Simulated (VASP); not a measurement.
A run of VASP 6.6.1:

The input INCAR:

```
PREC = Accurate
ENCUT = 600
EDIFF = 1E-6
ISMEAR = -1
SIGMA = 0.02
LREAL = F
LASPH = T
NELM = 120
ALGO = Normal
ISIF = 2
LWAVE = F
LCHARG = F
GGA = PE
NBANDS = 21
GGA_COMPAT = F
```

Contents of KPOINTS:

```
Automatic mesh
0
Gamma
  6 6 6
```

Contents of POSCAR:

```
Al2BiN
1.0
    1.5743589686      0.9089565744      8.8597170209
   -1.5743589686      0.9089565744      8.8597170209
    0.0000000000     -1.8179131487      8.8597170209
N Bi Al
1 1 2
Direct
   -0.0018452630     -0.0018452630     -0.0018452630
    0.5365262916      0.5365262916      0.5365262916
    0.6442301986      0.6442301986      0.6442301986
    0.0710887728      0.0710887728      0.0710887728
```

Potentials or basis: VASP PAW PBE potentials, release 64 (N, Bi_d, Al).

Run with:

```console
$ cat potpaw_PBE.64/N/POTCAR potpaw_PBE.64/Bi_d/POTCAR potpaw_PBE.64/Al/POTCAR > POTCAR
$ mpirun -np 1 vasp_std > vasp.out
```

Hardware: 1 thread of Intel(R) Xeon(R) Processor (Emerald Rapids), with other jobs on the host.

**Question.** Estimate the wall time of this run.

**Answer.** Run time: 11 min on 1 thread of Intel(R) Xeon(R) Processor (Emerald Rapids), on a shared host, peak memory 0.75 GiB. Counts: scf iterations 14, k points 32.
